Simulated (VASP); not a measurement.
BAs, a slab with vacuum:

```
B As
1.0
     3.36571    0.00000    0.00000
    -1.68285    2.91479    0.00000
     0.00000    0.00000   24.60000
B As
1 1
Direct
  0.33333 0.66667 0.33333
  0.66667 0.33333 0.33334
```

Base run:

| Item | Value |
| --- | --- |
| Program | VASP 6.6.1 |
| Functional | r2SCAN |
| Potentials or basis | VASP PAW PBE potentials, release 64 (B, As) |
| Cutoff | 460 eV |
| k mesh | 12 × 12 × 1 |
| Occupations | gaussian, width 0.01 eV |
| Spin | no spin polarisation |

Its results: band gap on the k mesh 0.98 eV.

Q: The run is repeated on the same cell with these changes: functional from r2SCAN to HSE06; cutoff from 460 eV to 420 eV; k mesh from 12 × 12 × 1 to 6 × 6 × 1. What comes out?

A: Band gap on the k mesh 1.16 eV.

Several settings changed at once.

A k mesh can miss the band edges.

Wall times with 2 atoms in the input: r2SCAN single point, 1.8 min; HSE06 single point, 9 min. They ran on one MPI rank of Intel Xeon 8481C. The times give a sense of scale, and aren't a controlled comparison. The hosts were shared, so the times are rough.
